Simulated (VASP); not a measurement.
# Si (C2/c) in VASP: further runs

The runs below take Si through single point, with RPBE.

All numbers are computed with VASP 6.6.1; they aren't measurements. Logs are shortened: lines on timing, memory, paths and dates and some standing lists are left out, and cuts for length are marked.

### Step 1. The cell of the first run

The typed cell holds 2 atoms: a = 3.510 Å, b = 3.510 Å, c = 3.512 Å, α = 97.62°, β = 97.62°, γ = 137.20°.

### Step 2. Single point, RPBE (13.70 Å³/atom)

Contents of INCAR:

```
  PREC = Accurate
  ENCUT = 520
  EDIFF = 1E-7
  ISMEAR = -1
  SIGMA = 0.1
  LREAL = False
  LASPH = True
  NELM = 80
  ALGO = Normal
  ISIF = 2
  LWAVE = False
  LCHARG = False
  GGA = RP
  NBANDS = 11
```

Contents of KPOINTS:

```
regular mesh
0
Gamma
  15 15 10
```

Contents of POSCAR:

```
Si
1.0
   -2.3106688944      2.3117132388      1.2807679872
    2.3117132388     -2.3106688944      1.2807679872
    2.3131574130      2.3131574130     -1.2788552686
Si
2
Direct
    0.9999999129      0.0000000871      0.0000000000
    0.7500000871      0.2499999129      0.5000000000
```

Potentials or basis: VASP PAW PBE potentials, release 64 (Si).

Launch:

```
cat potpaw_PBE.64/Si/POTCAR > POTCAR
mpirun -np 1 vasp_std > vasp.out
```

OUTCAR:

```text
PREC = Accurate
   ENCUT = 520
   EDIFF = 1E-7
   ISMEAR = -1
   LREAL = False
   LASPH = True
   NELM = 80
   ISIF = 2
   GGA = RP

 ion  position               nearest neighbor table
   1  1.000  0.000  0.000-   2 2.40   2 2.40   2 2.40   2 2.40   2 3.01   2 3.01   2 3.01   2 3.01

   2  0.750  0.250  0.500-   1 2.40   1 2.40   1 2.40   1 2.40   1 3.01   1 3.01   1 3.01   1 3.01

  LATTYP: Found a base centered monoclinic cell.
 ALAT       =     2.5615364002
 B/A-ratio  =     2.5519978958
 C/A-ratio  =     1.3712033909
 COS(beta)  =    -0.3635615187

  Lattice vectors:

 A1 = (  -2.3106688944,   2.3117132388,   1.2807679872)
 A2 = (   2.3117132388,  -2.3106688944,   1.2807679872)
 A3 = (   2.3131574130,   2.3131574130,  -1.2788552686)

Analysis of symmetry for initial positions (statically):
=====================================================================
 Subroutine PRICEL returns:
 Original cell was already a primitive cell.

 Routine SETGRP: Setting up the symmetry group for a
 base centered monoclinic supercell.

 Subroutine GETGRP returns: Found  4 space group operations
 (whereof  2 operations were pure point group operations)
 out of a pool of  4 trial point group operations.

The static configuration has the point symmetry C_2 .
 The point group associated with its full space group is C_2h.

Analysis of symmetry for dynamics (positions and initial velocities):
=====================================================================
 Subroutine PRICEL returns:
 Original cell was already a primitive cell.

 Routine SETGRP: Setting up the symmetry group for a
 base centered monoclinic supercell.

 Subroutine GETGRP returns: Found  4 space group operations
 (whereof  2 operations were pure point group operations)
 out of a pool of  4 trial point group operations.

The dynamic configuration has the point symmetry C_2 .
 The point group associated with its full space group is C_2h.

 Subroutine INISYM returns: Found  4 space group operations
 (whereof  2 operations are pure point group operations),
 and found     1 'primitive' translations

----------------------------------------------------------------------------------------

                                     Primitive cell

  volume of cell :      27.3949

  direct lattice vectors                    reciprocal lattice vectors
    -2.310668894  2.311713239  1.280767987    -0.000277675  0.216060994  0.390302794
     2.311713239 -2.310668894  1.280767987     0.216060994 -0.000277675  0.390302794
     2.313157413  2.313157413 -1.278855269     0.216106055  0.216106055 -0.000176214

  length of vectors
     3.510495047  3.510495047  3.512387398     0.446115121  0.446115121  0.305620165

  position of ions in fractional coordinates (direct lattice)
     0.999999913  0.000000087  1.000000000
     0.750000087  0.249999913  0.500000000

  ion indices of the primitive-cell ions
   primitive index   ion index
                 1           1
                 2           2

----------------------------------------------------------------------------------------

 KPOINTS: regular mesh

Automatic generation of k-mesh.
 Grid dimensions read from file:
 generate k-points for:   15   15   10

 Generating k-lattice:

  Cartesian coordinates                     Fractional coordinates (reciprocal lattice)
    -0.000018512  0.014404066  0.026020186     0.066666667  0.000000000  0.000000000
     0.014404066 -0.000018512  0.026020186     0.000000000  0.066666667  0.000000000
     0.021610606  0.021610606 -0.000017621    -0.000000000 -0.000000000  0.100000000

  Length of vectors
     0.029741008  0.029741008  0.030562017

  Shift w.r.t. Gamma in fractional coordinates (k-lattice)
     0.000000000  0.000000000  0.000000000

 Subroutine IBZKPT returns following result:
 ===========================================

 Found    608 irreducible k-points:

 Following reciprocal coordinates:
            Coordinates               Weight
  0.000000  0.000000  0.000000      1.000000
  0.066667 -0.000000 -0.000000      4.000000
  0.133333 -0.000000  0.000000      4.000000
  0.200000 -0.000000 -0.000000      4.000000
  0.266667 -0.000000  0.000000      4.000000
  0.333333 -0.000000  0.000000      4.000000
[... 16 lines left out ...]
  0.133333  0.133333 -0.000000      2.000000
  0.200000  0.133333 -0.000000      4.000000
 [... further k-points ...]
   k-points           NKPTS =    608   k-points in BZ     NKDIM =    608   number of bands    NBANDS=     11
   number of dos      NEDOS =    301   number of ions     NIONS =      2
   total plane-waves  NPLWV =  21952
   dimension x,y,z NGX =    28 NGY =   28 NGZ =   28
   dimension x,y,z NGXF=    56 NGYF=   56 NGZF=   56
   ions per type =               2
   NGX,Y,Z   is equivalent  to a cutoff of  13.26, 13.26, 13.25 a.u.
   NGXF,Y,Z  is equivalent  to a cutoff of  26.52, 26.52, 26.51 a.u.
 SYSTEM =  unknown system
   PREC   = accura    normal or accurate (medium, high low for compatibility)
   ISTART =      0    job   : 0-new  1-cont  2-samecut
   ICHARG =      2    charge: 1-file 2-atom 10-const
   ISPIN  =      1    spin polarized calculation?
   LNONCOLLINEAR =      F non collinear calculations
   LSORBIT =      F    spin-orbit coupling
   LASPH  =      T    aspherical Exc in radial PAW
   ENCUT  =  520.0 eV  38.22 Ry    6.18 a.u.   6.53  6.53  6.53*2*pi/ulx,y,z
   NELM   =     80;   NELMIN=  2; NELMDL= -5     # of ELM steps
   EDIFF  = 0.1E-06   stopping-criterion for ELM
   LREAL  =      F    real-space projection
   EDIFFG = 0.1E-05   stopping-criterion for IOM
   NSW    =      0    number of steps for IOM
   IBRION =     -1    ionic relax: 0-MD 1-quasi-New 2-CG
   NFREE  =      0    steps in history (QN), initial steepest desc. (CG)
   ISIF   =      2    stress and relaxation
   ISYM   =      2    0-nonsym 1-usesym 2-fastsym
   POTIM  = 0.5000    time-step for ionic-motion
   TEBEG  =    0.0;   TEEND  =   0.0 temperature during run
   PSTRESS=    0.0 pullay stress
   NELECT =       8.0000    total number of electrons
   NUPDOWN=      -1.0000    fix difference up-down
   EMIN   =  10.00;   EMAX   =-10.00  energy-range for DOS
   EFERMI =   0.00;   METHOD = LEGACY
   ISMEAR =    -1;   SIGMA  =   0.10  broadening in eV -4-tet -1-fermi 0-gaus
   EFERMI_NEDOS =   21; number of points for ismear=-14 and -15
   IALGO  =     38    algorithm
   IMIX   =      4    mixing-type and parameters
     AMIX     =   0.40;   BMIX     =  1.00
     AMIX_MAG =   1.60;   BMIX_MAG =  1.00
  volume/ion in A,a.u.               =      13.70        92.43
  Fermi-wavevector in a.u.,A,eV,Ry     =   1.086130  2.052488 16.050491  1.179678
  Thomas-Fermi vector in A             =   2.222259
   LORBIT       =      0    0 simple, 1 ext, 2 COOP (PROOUT), +10 PAW based schemes
   GGA     = RP    functional components
   LHFCALC =     F    Hartree Fock is set to
   AEXX    =    0.0000 exact exchange contribution
   IVDW    =     0    specifies the selected vdW correction
   LEPSILON=     F    determine dielectric tensor
   LRPA    =     F    only Hartree local field effects (RPA)
 non-spin polarized calculation
  energy-cutoff  :      520.00
  volume of cell :       27.39
 maximum number of plane-waves:       756
 NGX is ok and might be reduce to    28

 number of electron       8.0000000 magnetization

 Free energy of the ion-electron system (eV)
  ---------------------------------------------------
  ext. energy  EPLUGINS =         0.00000000
  ---------------------------------------------------
  free energy    TOTEN  =        -9.51384012 eV

  energy without entropy =       -9.49110776  energy(sigma->0) =       -9.50247394

 E-fermi :  10.6338     XC(G=0): -11.3277

 val. band max:       10.6305181926   @ k =  -0.1333  -0.4667   0.1000
 cond. band min:      10.6367237038   @ k =   0.4667   0.0667   0.4000
 fundamental gap:      0.0062055112
 Fermi energy:        10.6338296981

 k-point     1 :       0.0000    0.0000    0.0000
  band No.  band energies     occupation
      1      -4.0710      2.00000
      2       7.9246      2.00000
      3       7.9499      2.00000
      4       9.0735      2.00000
      5      11.7139      0.00004
      6      18.4762      0.00000
      7      20.5317      0.00000
      8      20.5376      0.00000
      9      20.9840      0.00000
     10      21.0111      0.00000
     11      22.2219      0.00000

 k-point     2 :       0.0667   -0.0000   -0.0000
  band No.  band energies     occupation
      1      -3.9430      2.00000
      2       7.6094      2.00000
      3       7.8605      2.00000
      4       9.6115      1.99993
      5      12.0256      0.00000
      6      17.8476      0.00000
      7      18.9074      0.00000
      8      20.2799      0.00000
      9      20.3309      0.00000
     10      21.2327      0.00000
     11      22.7952      0.00000

 k-point     3 :       0.1333   -0.0000    0.0000
  band No.  band energies     occupation
      1      -3.5596      2.00000
      2       7.1982      2.00000
      3       7.7159      2.00000
      4      10.6205      1.06644
      5      12.8633      0.00000
      6      16.2974      0.00000
      7      16.7318      0.00000
      8      19.0697      0.00000
      9      19.1855      0.00000
     10      20.0244      0.00000
     11      22.3293      0.00000
[... 267 lines left out ...]
 k-point    23 :       0.1333    0.1333   -0.0000
  band No.  band energies     occupation
      1      -2.2725      2.00000
      2       7.0603      2.00000
      3       9.2995      2.00000
      4      10.9119      0.11673
      5      12.4915      0.00000
      6      13.0567      0.00000
      7      15.0208      0.00000
      8      16.0357      0.00000
      9      16.4510      0.00000
     10      19.0496      0.00000
     11      21.6503      0.00000

 k-point    24 :       0.2000    0.1333   -0.0000
  band No.  band energies     occupation
      1      -1.2549      2.00000
      2       7.1791      2.00000
      3       9.2197      2.00000
      4       9.6724      1.99987
      5      11.1156      0.01603
      6      13.4026      0.00000
      7      14.5109      0.00000
      8      15.1825      0.00000
      9      16.9900      0.00000
     10      18.9023      0.00000
     11      22.0149      0.00000

 [... further k-points ...]

------------------------ aborting loop because EDIFF is reached ----------------------------------------

  FORCE on cell =-STRESS in cart. coord.  units (eV):
  Direction    XX          YY          ZZ          XY          YZ          ZX
  --------------------------------------------------------------------------------------
  -------------------------------------------------------------------------------------
  Total        3.0773918      3.0773918      2.7646438     -0.0380818      0.0092239      0.0092239
  in kB      179.9798977    179.9798977    161.6889684     -2.2271961      0.5394572      0.5394574
  external PRESSURE =     173.8829213 kB  Pullay stress =       0.0000000 kB

 VOLUME and BASIS-vectors are now :
 -----------------------------------------------------------------------------
  energy-cutoff  :      520.00
  volume of cell :       27.39
      direct lattice vectors                 reciprocal lattice vectors
    -2.310668894  2.311713239  1.280767987    -0.000277675  0.216060994  0.390302794
     2.311713239 -2.310668894  1.280767987     0.216060994 -0.000277675  0.390302794
     2.313157413  2.313157413 -1.278855269     0.216106055  0.216106055 -0.000176214

 POSITION                                       TOTAL-FORCE (eV/Angst)
 -----------------------------------------------------------------------------------
     -2.31067      2.31171      1.28077        -0.001603      0.001603     -0.000000
      0.00150      2.31270      0.64134         0.001603     -0.001603      0.000000
 -----------------------------------------------------------------------------------
    total drift:                                0.000000     -0.000000     -0.000000

  FREE ENERGIE OF THE ION-ELECTRON SYSTEM (eV)
  ---------------------------------------------------
  free  energy   TOTEN  =        -9.5138401166 eV

  energy  without entropy=       -9.4911077616  energy(sigma->0) =       -9.50247394
```

Wall time 4.4 min (1 thread of Oxide Virtual Turin-like, shared host); peak memory 0.22 GiB.

Results:

- Free energy: -9.5138 eV
- Pressure: 17.4 GPa
- Band gap on the k mesh: zero (bands 4 and 5 overlap by 7.32 eV)

Forces in eV/Å, atoms in the order of the input:
```
Si  -0.002  0.002  0.000
Si   0.002 -0.002  0.000
```

Stress tensor (GPa, compression positive):
```
18.00 -0.22  0.05
-0.22 18.00  0.05
 0.05  0.05 16.17
```

Caveat: the cell stands under pressure; the PAW data sets were made with another functional, which shifts forces and pressure a little.

### Step 3. Single point, RPBE (14.32 Å³/atom)

This run uses another cell than the first one, of 14.32 Å³/atom.

Contents of INCAR:

```
SYSTEM = Si
PREC = Accurate ; ENCUT = 520
EDIFF = 1E-7 ; ISMEAR = -1
SIGMA = 0.1 ; LREAL = .FALSE.
LASPH = .TRUE. ; NELM = 100
ALGO = Normal ; ISIF = 2
LWAVE = .FALSE. ; LCHARG = .FALSE.
GGA = RP ; NBANDS = 11
```

Contents of KPOINTS:

```
Automatic mesh
0
G
  15 15 10
  0 0 0
```

Contents of POSCAR:

```
Si
1.0
   -2.3451615751      2.3462215090      1.2998867460
    2.3462215090     -2.3451615751      1.2998867460
    2.3476872412      2.3476872412     -1.2979454752
Si
2
Direct
    0.9999999129      0.0000000871      0.0000000000
    0.7500000871      0.2499999129      0.5000000000
```

Potentials or basis: VASP PAW PBE potentials, release 64 (Si).

Launch:

```
cat potpaw_PBE.64/Si/POTCAR > POTCAR
mpirun -np 1 vasp_std > vasp.out
```

OUTCAR:

```text
SYSTEM = Si
   PREC = Accurate
   ENCUT = 520
   EDIFF = 1E-7
   ISMEAR = -1
   LREAL = .FALSE.
   LASPH = .TRUE.
   NELM = 100
   ISIF = 2
   GGA = RP

 ion  position               nearest neighbor table
   1  1.000  0.000  0.000-   2 2.43   2 2.43   2 2.44   2 2.44   2 3.05   2 3.05   2 3.05   2 3.05

   2  0.750  0.250  0.500-   1 2.43   1 2.43   1 2.44   1 2.44   1 3.05   1 3.05   1 3.05   1 3.05

  LATTYP: Found a base centered monoclinic cell.
 ALAT       =     2.5997739241
 B/A-ratio  =     2.5519978957
 C/A-ratio  =     1.3712033909
 COS(beta)  =    -0.3635615187

  Lattice vectors:

 A1 = (  -2.3451615751,   2.3462215090,   1.2998867460)
 A2 = (   2.3462215090,  -2.3451615751,   1.2998867460)
 A3 = (   2.3476872412,   2.3476872412,  -1.2979454752)

Analysis of symmetry for initial positions (statically):
=====================================================================
 Subroutine PRICEL returns:
 Original cell was already a primitive cell.

 Routine SETGRP: Setting up the symmetry group for a
 base centered monoclinic supercell.

 Subroutine GETGRP returns: Found  4 space group operations
 (whereof  2 operations were pure point group operations)
 out of a pool of  4 trial point group operations.

The static configuration has the point symmetry C_2 .
 The point group associated with its full space group is C_2h.

Analysis of symmetry for dynamics (positions and initial velocities):
=====================================================================
 Subroutine PRICEL returns:
 Original cell was already a primitive cell.

 Routine SETGRP: Setting up the symmetry group for a
 base centered monoclinic supercell.

 Subroutine GETGRP returns: Found  4 space group operations
 (whereof  2 operations were pure point group operations)
 out of a pool of  4 trial point group operations.

The dynamic configuration has the point symmetry C_2 .
 The point group associated with its full space group is C_2h.
[... 123 lines left out ...]
   LORBIT       =      0    0 simple, 1 ext, 2 COOP (PROOUT), +10 PAW based schemes
   GGA     = RP    functional components
   LHFCALC =     F    Hartree Fock is set to
   AEXX    =    0.0000 exact exchange contribution
   IVDW    =     0    specifies the selected vdW correction
   LEPSILON=     F    determine dielectric tensor
   LRPA    =     F    only Hartree local field effects (RPA)
 non-spin polarized calculation
  energy-cutoff  :      520.00
  volume of cell :       28.64
 maximum number of plane-waves:       789
   NGX = 13   NGY = 13   NGZ = 13

 number of electron       8.0000000 magnetization

 Free energy of the ion-electron system (eV)
  ---------------------------------------------------
  ext. energy  EPLUGINS =         0.00000000
  ---------------------------------------------------
  free energy    TOTEN  =        -9.61990827 eV

  energy without entropy =       -9.59686210  energy(sigma->0) =       -9.60838519

 E-fermi :  10.0296     XC(G=0): -11.1446

 val. band max:       10.0286585763   @ k =  -0.1333  -0.4667   0.1000
 cond. band min:      10.0329092674   @ k =  -0.2000   0.2000   0.0000
 fundamental gap:      0.0042506911
 Fermi energy:        10.0295890336

 k-point     1 :       0.0000    0.0000    0.0000
  band No.  band energies     occupation
      1      -4.2600      2.00000
      2       7.4176      2.00000
      3       7.4418      2.00000
      4       8.3155      2.00000
      5      11.3165      0.00001
      6      17.7415      0.00000
      7      19.5283      0.00000
      8      19.5344      0.00000
      9      19.9214      0.00000
     10      20.2983      0.00000
     11      21.2106      0.00000
[... 309 lines left out ...]
 k-point    24 :       0.2000    0.1333    0.0000
  band No.  band energies     occupation
      1      -1.5303      2.00000
      2       6.6404      2.00000
      3       8.6418      2.00000
      4       9.1299      1.99975
      5      10.5028      0.01746
      6      12.6544      0.00000
      7      13.7892      0.00000
      8      14.5207      0.00000
      9      16.3577      0.00000
     10      18.1224      0.00000
     11      21.0725      0.00000

 [... further k-points ...]

------------------------ aborting loop because EDIFF is reached ----------------------------------------

  FORCE on cell =-STRESS in cart. coord.  units (eV):
  Direction    XX          YY          ZZ          XY          YZ          ZX
  --------------------------------------------------------------------------------------
  -------------------------------------------------------------------------------------
  Total        1.8712880      1.8712880      1.6948012     -0.0418480      0.0093279      0.0093279
  in kB      104.6831269    104.6831269     94.8101466     -2.3410514      0.5218203      0.5218202
  external PRESSURE =     101.3921334 kB  Pullay stress =       0.0000000 kB

 VOLUME and BASIS-vectors are now :
 -----------------------------------------------------------------------------
  energy-cutoff  :      520.00
  volume of cell :       28.64
      direct lattice vectors                 reciprocal lattice vectors
    -2.345161575  2.346221509  1.299886746    -0.000273591  0.212883165  0.384562213
     2.346221509 -2.345161575  1.299886746     0.212883165 -0.000273591  0.384562213
     2.347687241  2.347687241 -1.297945475     0.212927563  0.212927563 -0.000173622

 POSITION                                       TOTAL-FORCE (eV/Angst)
 -----------------------------------------------------------------------------------
     -2.34516      2.34622      1.29989        -0.000308      0.000308      0.000000
      0.00153      2.34722      0.65091         0.000308     -0.000308     -0.000000
 -----------------------------------------------------------------------------------
    total drift:                                0.000000      0.000000     -0.000000

  FREE ENERGIE OF THE ION-ELECTRON SYSTEM (eV)
  ---------------------------------------------------
  free  energy   TOTEN  =        -9.6199082701 eV

  energy  without entropy=       -9.5968621010  energy(sigma->0) =       -9.60838519
```

It took 4.1 min on 1 thread of Oxide Virtual Turin-like, shared host; peak memory 0.24 GiB.

Results:

```
Free energy            : -9.6199 eV
Pressure               : 10.1 GPa
Band gap on the k mesh : zero (bands 4 and 5 overlap by 6.96 eV)
```

Caveat: the cell stands under pressure; the PAW data sets were made with another functional, which shifts forces and pressure a little.
